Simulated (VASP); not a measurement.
Cu, 1 atom in the cell. It takes space group P2/m (No. 10, monoclinic). The conventional cell has a = 11.570 Å, b = 2.238 Å, c = 22.224 Å, α = 90.00°, β = 101.93°, γ = 90.00°. Within 3.0 Å of Cu (site symmetry 2/m) lie 2 Cu at 2.24 Å. 

```yaml
Program: VASP 6.6.1
Task: elastic constants
Functional: PBEsol
Potentials_or_basis: VASP PAW PBE potentials, release 64 (Cu)
Cutoff: 600 eV
k_mesh: 4 × 19 × 2
Occupations: fermi-dirac, width 0.05 eV
Spin: no spin polarisation
Dipole_correction: no
Ions_in_elastic_constants: relaxed
Further_INCAR_settings: ALGO = Normal; EDIFF = 1e-08; NBANDS = 12; IBRION = 6; POTIM = 0.015; NSW = 1; ISIF = 3
```

Potentials or basis: VASP PAW PBE potentials, release 64 (Cu).

The run is started by

```bash
$ cat potpaw_PBE.64/Cu/POTCAR > POTCAR
$ mpirun -np 4 vasp_std > vasp.out
```

Hardware: 4 MPI ranks on Intel(R) Xeon(R) 6975P-C (Granite Rapids), with other jobs on the host.

Question: How long does it take, and how much memory?

Answer: Run time: 83 min on 4 MPI ranks on Intel(R) Xeon(R) 6975P-C (Granite Rapids), with other jobs on the host, peak memory 1.2 GiB a rank. Counts: scf iterations 327, k points 60.
